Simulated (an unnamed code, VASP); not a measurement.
# LiH3O2: VASP beside the unnamed code

Contents of POSCAR:

```
LiH3O2
1.0
    4.3641637182      0.0000000000      0.0000000000
   -2.1820818591      3.7794766462      0.0000000000
    0.0000000000      0.0000000000      2.6574173281
Li H O
1 3 2
Direct
    0.0000000000      0.0000000000      0.0000000000
    0.5000000000      0.0000000000      0.5000000000
    0.5000000000      0.5000000000      0.5000000000
    0.0000000000      0.5000000000      0.5000000000
    0.3333333333      0.6666666667      0.0000000000
    0.6666666667      0.3333333333      0.0000000000
```

The input INCAR.step1:

```
SYSTEM = LiH3O2
  PREC = Accurate
  ENCUT = 600
  ISMEAR = 0
  SIGMA = 0.1
  LREAL = .False.
  LASPH = .True.
  NELM = 100
  GGA = PE
  ALGO = Normal
  EDIFF = 1E-4
  LWAVE = .True.
  LCHARG = .False.
```

Contents of INCAR.step2:

```
SYSTEM = LiH3O2
  PREC = Accurate
  ENCUT = 600
  EDIFF = 1E-6
  ISMEAR = 0
  SIGMA = 0.1
  LREAL = .False.
  LASPH = .True.
  NELM = 100
  ALGO = Normal
  ISIF = 3
  LWAVE = .False.
  LCHARG = .False.
  METAGGA = R2SCAN
  LMIXTAU = .True.
  IBRION = 2
  NSW = 90
  EDIFFG = -0.04
  ISTART = 1
```

KPOINTS

```
Automatic mesh
0
Gamma
  6 6 6
  0 0 0
```

Input for the unnamed code:

```yaml
crystal:
  lattice:
    - [4.3641637182, 0.0, 0.0]
    - [-2.1820818591, 3.7794766462, 0.0]
    - [0.0, 0.0, 2.6574173281]
  atoms:
    - { symbol: Li, position: [0.0, 0.0, 0.0] }
    - { symbol: H, position: [0.5, 0.0, 0.5] }
    - { symbol: H, position: [0.5, 0.5, 0.5] }
    - { symbol: H, position: [0.0, 0.5, 0.5] }
    - { symbol: O, position: [0.3333333333, 0.6666666667, 0.0] }
    - { symbol: O, position: [0.6666666667, 0.3333333333, 0.0] }
basis:
  ecutwfc: 500
kpoints:
  mp_grid: { grid: [6, 6, 6] }
hamiltonian:
  xc: r2scan
scf:
  occupations: { method: gaussian, width: 0.1 }
  lower_state_search: "off"
output:
  forces: true
  stress: true
  eigenvalues: true
relax:
  adjacent_minimum: "off"
  f_tol: 0.04
  max_steps: 70
  cell: { stress_tol: 0.4 }
```

Alike in both runs: task relaxation of cell and atoms; functional r2SCAN; k mesh 6 × 6 × 6; occupations gaussian, width 0.1 eV; no spin polarisation.

|  | VASP | unnamed code |
| --- | --- | --- |
| version | VASP 6.6.1 | unnamed code |
| potentials or method | VASP PAW PBE potentials, release 64 (Li_sv, H, O), cutoff 600 eV | scalar-relativistic, plane waves, PAW |
| valence electrons in the cell | 18 | 18 |

```tsv
	VASP	unnamed code	unnamed code less VASP
gap on the k mesh at the Fermi level, each at its own relaxed structure (eV)	none	none	-
relaxed volume (Å³/atom)	5.66	5.67	+0.006
relaxed cell length with the largest relative difference (Å)	4.089	4.091	+0.0020
```

VASP's potentials were made for PBE, not for r2SCAN. A gap of «none» marks a metal or a gap that the smearing closes.

The k mesh is coarse, so the values compare programs but aren't converged. Noted on VASP's run: the cutoff is short for stress, so the pressure is rough; the volume moved by over 15 %.

Time and hardware:

|  | VASP | unnamed code |
| --- | --- | --- |
| wall time | not given | 22 s |
| run on | 1 core | 1 thread |
| processor | Intel Xeon 6975P-C (Granite Rapids) | Arm Neoverse V1 |
| launch command | `mpirun -np 1 vasp_std > vasp.out` | `dft run input.yaml --threads 1 --pin off --max-ram 2560MiB --backend cpu --events-out ev --progress --plain --runs-dir out` |

Each time is that of a single run on a host shared with other jobs, which can slow it. The unnamed code's time covers its whole relaxation, of 6 steps. The unnamed code was a development build. These times show the scale of the cost.
